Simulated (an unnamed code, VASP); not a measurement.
# Cu16Cl: VASP beside the unnamed code

File INCAR:

```
SYSTEM = Cu16Cl
PREC = Accurate
ENCUT = 520
EDIFF = 1E-6
ISMEAR = 1
SIGMA = 0.1
LREAL = .False.
LASPH = .True.
NELM = 120
ALGO = Normal
ISIF = 2
LWAVE = .False.
LCHARG = .False.
GGA = PE
IVDW = 12
NBANDS = 106
GGA_COMPAT = .False.
NELMDL = -8
```

The input KPOINTS:

```
regular mesh
0
Gamma
  2 2 1
  0 0 0
```

File POSCAR:

```
Cu16Cl
1.0
    5.1053109602      0.0000000000      0.0000000000
    2.5526554801      4.4213289857      0.0000000000
    0.0000000000      0.0000000000     22.7527034153
Cu Cl
16 1
Direct
    0.0000000000      0.0000000000      0.1098770500
    0.5000000000      0.0000000000      0.1098770500
    0.0000000000      0.5000000000      0.1098770500
    0.5000000000      0.5000000000      0.1098770500
    0.1666666700      0.1666666700      0.2014808700
    0.6666666700      0.1666666700      0.2014808700
    0.1666666700      0.6666666700      0.2014808700
    0.6666666700      0.6666666700      0.2014808700
    0.8319387600      0.3328141000      0.2911310700
    0.3351355700      0.3327474600      0.2911346200
    0.8320429400      0.8359205500      0.2911257100
    0.3330932700      0.8337731100      0.2898474800
   -0.0045787000      0.0029559300      0.3809217500
    0.5015362800      0.0030001600      0.3809411900
   -0.0005248700      0.5009414900      0.3777036500
    0.5013514000      0.4971991900      0.3809622600
    0.3319154600     -0.1637200300      0.4626716600
```

Input for the unnamed code:

```yaml
crystal:
  lattice:
    - [5.1053109602, 0.0, 0.0]
    - [2.5526554801, 4.4213289857, 0.0]
    - [0.0, 0.0, 22.7527034153]
  atoms:
    - { symbol: Cu, position: [0.0, 0.0, 0.10987705] }
    - { symbol: Cu, position: [0.5, 0.0, 0.10987705] }
    - { symbol: Cu, position: [0.0, 0.5, 0.10987705] }
    - { symbol: Cu, position: [0.5, 0.5, 0.10987705] }
    - { symbol: Cu, position: [0.16666667, 0.16666667, 0.20148087] }
    - { symbol: Cu, position: [0.66666667, 0.16666667, 0.20148087] }
    - { symbol: Cu, position: [0.16666667, 0.66666667, 0.20148087] }
    - { symbol: Cu, position: [0.66666667, 0.66666667, 0.20148087] }
    - { symbol: Cu, position: [0.83193876, 0.3328141, 0.29113107] }
    - { symbol: Cu, position: [0.33513557, 0.33274746, 0.29113462] }
    - { symbol: Cu, position: [0.83204294, 0.83592055, 0.29112571] }
    - { symbol: Cu, position: [0.33309327, 0.83377311, 0.28984748] }
    - { symbol: Cu, position: [-0.0045787, 0.00295593, 0.38092175] }
    - { symbol: Cu, position: [0.50153628, 0.00300016, 0.38094119] }
    - { symbol: Cu, position: [-0.00052487, 0.50094149, 0.37770365] }
    - { symbol: Cu, position: [0.5013514, 0.49719919, 0.38096226] }
    - { symbol: Cl, position: [0.33191546, -0.16372003, 0.46267166] }
hamiltonian:
  xc: pbe
  dispersion: d3bj
kpoints:
  mp_grid: { grid: [2, 2, 1] }
scf:
  occupations: { method: methfessel_paxton, width: 0.1 }
  max_iter: 140
  lower_state_search: "off"
output:
  forces: true
```

Alike in both runs: task single point; functional PBE; dispersion D3(BJ); k mesh 2 × 2 × 1; occupations methfessel-paxton of order 1, width 0.1 eV; no spin polarisation.

|  | VASP | unnamed code |
| --- | --- | --- |
| version | VASP 6.6.1 | unnamed code |
| potentials or method | VASP PAW PBE potentials, release 64 (Cu, Cl) | scalar-relativistic, plane waves, PAW |
| plane-wave cutoff (eV) | 520 | 420 |
| valence electrons in the cell | 183 | 311 |

|  | VASP | unnamed code | unnamed code less VASP |
| --- | --- | --- | --- |
| rms of the force components (eV/Å) | 0.062 | 0.062 | +0.0003 |

Atom by atom the forces differ by 0.008 eV/Å (rms over components). VASP's potentials hold 183 valence electrons a cell and the unnamed code's 311, so a difference there can come from the potentials and not from the codes.

The k mesh is coarse, so the values compare programs but aren't converged.

Cost of the runs:

|  | VASP | unnamed code |
| --- | --- | --- |
| wall time | not given | 31 s |
| run on | 1 core | 4 threads |
| processor | virtual AMD Turin | AMD EPYC (Zen 3) |
| launch command | `mpirun -np 1 vasp_std > vasp.out` | `dft run input.yaml --threads 4 --pin off --max-ram 8192MiB --backend cpu --events-out ev --progress --plain --runs-dir out` |

Each run was timed once on a shared host, so it is rough. A time includes anything else that the run computed. The unnamed code was a development build.
